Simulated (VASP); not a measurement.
# SrCl2 (Fm-3m) in VASP: elastic constants with LDA

Aim: the elastic constants of SrCl2 with LDA.

Everything below comes from runs of VASP 6.6.1. Logs are shortened: lines on timing, memory, paths and dates and some standing lists are left out, and cuts for length are marked.

**1. The cell of the first run**

The structure is cubic, space group Fm-3m (No. 225). Conventional cell: a = 6.793 Å, b = 6.793 Å, c = 6.793 Å, α = 90.00°, β = 90.00°, γ = 90.00°. Sr (site symmetry m-3m) has 8 Cl at 2.94 Å within 3.9 Å. Within 3.9 Å of Cl (site symmetry -43m) lie 4 Sr at 2.94 Å and 6 Cl at 3.40 Å.

**2. Elastic constants, LDA**

INCAR reads:

```
SYSTEM = SrCl2
PREC     = Accurate       ! precision mode
ENCUT    = 600            ! plane-wave cutoff, eV
EDIFF    = 1E-8           ! SCF threshold, eV
ISMEAR   = 0              ! smearing method
SIGMA    = 0.01           ! smearing width, eV
LREAL    = .FALSE.        ! projectors in reciprocal space
LASPH    = .TRUE.         ! aspherical terms in the spheres
NELM     = 100            ! most SCF steps
ALGO     = Normal         ! electronic algorithm
ISIF     = 3              ! what is computed and relaxed
LWAVE    = .FALSE.        ! write WAVECAR
LCHARG   = .FALSE.        ! write CHGCAR
GGA      = CA             ! functional
IBRION   = 6              ! ionic algorithm
NFREE    = 2            
POTIM    = 0.015          ! step
NSW      = 1              ! ionic steps
```

KPOINTS reads:

```
Automatic mesh
0
G
  6 6 6
  0 0 0
```

POSCAR reads:

```
SrCl2
1.0
    0.0000000000      3.3965000000      3.3965000000
    3.3965000000      0.0000000000      3.3965000000
    3.3965000000      3.3965000000      0.0000000000
Sr Cl
1 2
Direct
    0.0000000000      0.0000000000      0.0000000000
    0.2500000000      0.2500000000      0.2500000000
    0.7500000000      0.7500000000      0.7500000000
```

Potentials or basis: VASP PAW LDA potentials, release 64 (Sr_sv, Cl).

The run is started by

```sh
> cat potpaw_LDA.64/Sr_sv/POTCAR potpaw_LDA.64/Cl/POTCAR > POTCAR
> mpirun -np 1 vasp_std > vasp.out
```

OUTCAR:

```text
SYSTEM = SrCl2
   PREC = Accurate
   ENCUT = 600
   EDIFF = 1E-8
   ISMEAR = 0
   LREAL = .FALSE.
   LASPH = .TRUE.
   NELM = 100
   ISIF = 3
   GGA = CA
   IBRION = 6
   NFREE = 2
   POTIM = 0.015
   NSW = 1

 ion  position               nearest neighbor table
   1  0.000  0.000  0.000-   3 2.94   3 2.94   3 2.94   2 2.94   3 2.94   2 2.94   2 2.94   2 2.94

   2  0.250  0.250  0.250-   1 2.94   1 2.94   1 2.94   1 2.94
   3  0.750  0.750  0.750-   1 2.94   1 2.94   1 2.94   1 2.94

  LATTYP: Found a face centered cubic cell.
 ALAT       =     6.7930000000

  Lattice vectors:

 A1 = (   0.0000000000,   3.3965000000,   3.3965000000)
 A2 = (   3.3965000000,   0.0000000000,   3.3965000000)
 A3 = (   3.3965000000,   3.3965000000,   0.0000000000)

Analysis of symmetry for initial positions (statically):
=====================================================================
 Subroutine PRICEL returns:
 Original cell was already a primitive cell.

 Routine SETGRP: Setting up the symmetry group for a
 face centered cubic supercell.

 Subroutine GETGRP returns: Found 48 space group operations
 (whereof 48 operations were pure point group operations)
 out of a pool of 48 trial point group operations.

The static configuration has the point symmetry O_h .

Analysis of symmetry for dynamics (positions and initial velocities):
=====================================================================
 Subroutine PRICEL returns:
 Original cell was already a primitive cell.

 Routine SETGRP: Setting up the symmetry group for a
 face centered cubic supercell.

 Subroutine GETGRP returns: Found 48 space group operations
 (whereof 48 operations were pure point group operations)
 out of a pool of 48 trial point group operations.

The dynamic configuration has the point symmetry O_h .

 Subroutine INISYM returns: Found 48 space group operations
 (whereof 48 operations are pure point group operations),
 and found     1 'primitive' translations

----------------------------------------------------------------------------------------

                                     Primitive cell

  volume of cell :      78.3655

  direct lattice vectors                    reciprocal lattice vectors
     0.000000000  3.396500000  3.396500000    -0.147210364  0.147210364  0.147210364
     3.396500000  0.000000000  3.396500000     0.147210364 -0.147210364  0.147210364
     3.396500000  3.396500000  0.000000000     0.147210364  0.147210364 -0.147210364

  length of vectors
     4.803376365  4.803376365  4.803376365     0.254975829  0.254975829  0.254975829

  position of ions in fractional coordinates (direct lattice)
     0.000000000  0.000000000  0.000000000
     0.250000000  0.250000000  0.250000000
     0.750000000  0.750000000  0.750000000

  ion indices of the primitive-cell ions
   primitive index   ion index
                 1           1
                 2           2
                 3           3

----------------------------------------------------------------------------------------

 KPOINTS: Automatic mesh

Automatic generation of k-mesh.
 Grid dimensions read from file:
 generate k-points for:    6    6    6
[... 96 lines left out ...]

 number of electron      24.0000001 magnetization

 Free energy of the ion-electron system (eV)
  ---------------------------------------------------
  ext. energy  EPLUGINS =         0.00000000
  ---------------------------------------------------
  free energy    TOTEN  =       -14.07772244 eV

  energy without entropy =      -14.07772244  energy(sigma->0) =      -14.07772244

------------------------ aborting loop because EDIFF is reached ----------------------------------------

  FORCE on cell =-STRESS in cart. coord.  units (eV):
  Direction    XX          YY          ZZ          XY          YZ          ZX
  --------------------------------------------------------------------------------------
  -------------------------------------------------------------------------------------
  Total        0.1779555      0.1779555      0.1779555     -0.0000000      0.0000000     -0.0000000
  in kB        3.6382888      3.6382888      3.6382888     -0.0000000      0.0000000     -0.0000000
  external PRESSURE =       3.6382888 kB  Pullay stress =       0.0000000 kB
[... 92 lines left out ...]
  FREE ENERGIE OF THE ION-ELECTRON SYSTEM (eV)
  ---------------------------------------------------
  free  energy   TOTEN  =       -14.0703113854 eV

  energy  without entropy=      -14.0703113854  energy(sigma->0) =      -14.07031139

[... ionic steps 4 to 14 ...]

--------------------------------------- Ionic step       15  -------------------------------------------

 number of electron      24.0000001 magnetization

------------------------ aborting loop because EDIFF is reached ----------------------------------------
[... 69 lines left out ...]
--------------------------------------- Ionic step       17  -------------------------------------------

 number of electron      24.0000001 magnetization

 Free energy of the ion-electron system (eV)
  ---------------------------------------------------
  ext. energy  EPLUGINS =         0.00000000
  ---------------------------------------------------
  free energy    TOTEN  =       -14.07734451 eV

  energy without entropy =      -14.07734451  energy(sigma->0) =      -14.07734451

 E-fermi :   0.5997     XC(G=0):  -9.1430

 val. band max:        0.5234827261   @ k =   0.0000   0.5000   0.5000
 cond. band min:       5.6151421176   @ k =   0.0000   0.5000   0.5000
 fundamental gap:      5.0916593915
 Fermi energy:         0.5996540826

 k-point     1 :       0.0000    0.0000    0.0000
  band No.  band energies     occupation
      1     -31.9370      2.00000
      2     -14.0799      2.00000
      3     -14.0791      2.00000
      4     -14.0781      2.00000
      5     -12.9805      2.00000
      6     -11.9169      2.00000
[... 433 lines left out ...]
      3     -14.2028      2.00000
      4     -14.1100      2.00000
      5     -12.3430      2.00000
      6     -11.9478      2.00000
[... 8 lines left out ...]
     15       7.8975      0.00000
     16       8.4009      0.00000

 [... further k-points ...]
[... 5 lines left out ...]
  --------------------------------------------------------------------------------------
  -------------------------------------------------------------------------------------
  Total        0.1803653      0.1794027      0.1794027      0.0000000      0.0521269      0.0000000
  in kB        3.6875572      3.6678762      3.6678762      0.0000000      1.0657305      0.0000000
  external PRESSURE =       3.6744365 kB  Pullay stress =       0.0000000 kB
[... 18 lines left out ...]
  FREE ENERGIE OF THE ION-ELECTRON SYSTEM (eV)
  ---------------------------------------------------
  free  energy   TOTEN  =       -14.0773445059 eV

  energy  without entropy=      -14.0773445059  energy(sigma->0) =      -14.07734451

 INTERNAL STRAIN TENSORS FROM STRAINED CELLS
 ============================================

 INTERNAL STRAIN TENSOR FOR ION    1 for displacements in x,y,z  (eV/Angst):
          X           Y           Z          XY          YZ          ZX
  --------------------------------------------------------------------------------
  x     0.00000     0.00000    -0.00000     0.00000    -0.00000     0.00000
  y     0.00000    -0.00000    -0.00000     0.00000    -0.00000     0.00000
  z    -0.00000     0.00000     0.00000     0.00000    -0.00000     0.00000

 INTERNAL STRAIN TENSORS FROM DISPLACED ATOMS
 ============================================

 INTERNAL STRAIN TENSOR FOR ION    1 for displacements in x,y,z  (eV/Angst):
          X           Y           Z          XY          YZ          ZX
  --------------------------------------------------------------------------------
  x     0.00000     0.00000     0.00000     0.00000     0.00000     0.00000
  y     0.00000     0.00000     0.00000     0.00000     0.00000     0.00000
  z     0.00000     0.00000     0.00000     0.00000     0.00000     0.00000

 INTERNAL STRAIN TENSOR FOR ION    3 for displacements in x,y,z  (eV/Angst):
          X           Y           Z          XY          YZ          ZX
  --------------------------------------------------------------------------------
  x     0.00000     0.00000     0.00000     0.00000     3.47653     0.00000
  y     0.00000    -0.00000     0.00000     0.00000     0.00000     3.47653
  z     0.00000     0.00000     0.00000     3.47653     0.00000     0.00000

 Eigenvectors and eigenvalues of the dynamical matrix
 ----------------------------------------------------

   1 f  =    5.811262 THz    36.513233 2PiTHz  193.842819 cm-1    24.033436 meV
             X         Y         Z           dx          dy          dz
      0.000000  0.000000  0.000000    -0.000000   -0.000000   -0.000000
      1.698250  1.698250  1.698250    -0.645082    0.084439    0.277020
      5.094750  5.094750  5.094750     0.645082   -0.084439   -0.277020
[... 43 lines left out ...]
   9 f/i=    0.001590 THz     0.009989 2PiTHz    0.053029 cm-1     0.006575 meV
             X         Y         Z           dx          dy          dz
      0.000000  0.000000  0.000000    -0.130295   -0.267340   -0.681129
      1.698250  1.698250  1.698250    -0.082937   -0.170169   -0.433557
      5.094750  5.094750  5.094750    -0.082937   -0.170169   -0.433557

--------------------------------------------------------------------------------------------------------

 ELASTIC MODULI CONTR FROM IONIC RELAXATION (kBar)
 Direction    XX          YY          ZZ          XY          YZ          ZX
 --------------------------------------------------------------------------------
 XX          -0.0000     -0.0000     -0.0000     -0.0000     -0.0000     -0.0000
 YY          -0.0000     -0.0000     -0.0000     -0.0000     -0.0000      0.0000
 ZZ          -0.0000     -0.0000     -0.0000     -0.0000     -0.0000     -0.0000
 XY          -0.0000     -0.0000     -0.0000   -100.8826     -0.0000     -0.0000
 YZ          -0.0000     -0.0000     -0.0000     -0.0000   -100.8826     -0.0000
 ZX          -0.0000      0.0000     -0.0000     -0.0000     -0.0000   -100.8826
 --------------------------------------------------------------------------------

 TOTAL ELASTIC MODULI (kBar)
 Direction    XX          YY          ZZ          XY          YZ          ZX
 --------------------------------------------------------------------------------
 XX         832.4546    265.5769    265.5769      0.0000     -0.0000      0.0000
 YY         265.5769    832.4546    265.5769      0.0000      0.0000      0.0000
 ZZ         265.5769    265.5769    832.4546     -0.0000     -0.0000     -0.0000
 XY           0.0000      0.0000     -0.0000    118.2581     -0.0000     -0.0000
 YZ          -0.0000      0.0000     -0.0000     -0.0000    118.2581     -0.0000
 ZX           0.0000      0.0000     -0.0000     -0.0000     -0.0000    118.2581
 --------------------------------------------------------------------------------
```

Run time: 18 min. Hardware: 1 thread of AMD EPYC 7R13 (Zen 3), shared host; peak memory 0.28 GiB.

What came out:

```
Elastic constants C11, C12, C44                         : 84, 27, 12 GPa
Voigt bulk modulus                                      : 46 GPa
Highest phonon frequency at Γ, LO-TO splitting left out : 194 cm⁻¹
```

Phonon frequencies in cm⁻¹ (negative: imaginary):
| q point | frequencies |
| --- | --- |
| (0.000, 0.000, 0.000) | 0 0 0 159 159 159 194 194 194 |

Elastic tensor in Voigt notation (GPa, in the Cartesian axes of the cell as first typed):
```
84 27 27  0  0  0
27 84 27  0  0  0
27 27 84  0  0  0
 0  0  0 12  0  0
 0  0  0  0 12  0
 0  0  0  0  0 12
```

Clamped-ion elastic tensor (GPa):
```
84 27 27  0  0  0
27 84 27  0  0  0
27 27 84  0  0  0
 0  0  0 22  0  0
 0  0  0  0 22  0
 0  0  0  0  0 22
```

Note on the elastic constants: the cell is under a pressure of 0.36 GPa, the mean of the first three numbers on the first "in kB" line of OUTCAR. VASP's IBRION = 6 tables leave the pressure out of the nine constants of the upper-left block (C11, C12, …, C33). This is a convention, and it matters only for a stressed cell: the moduli and the test of stability need the slopes of stress against strain, which include it. So 0.36 GPa was added to those nine, and the others, such as C44, are unchanged. That makes C11 84 GPa in place of 83, and the Voigt bulk modulus 46 GPa in place of 45. The table in the OUTCAR excerpt is as VASP printed it.
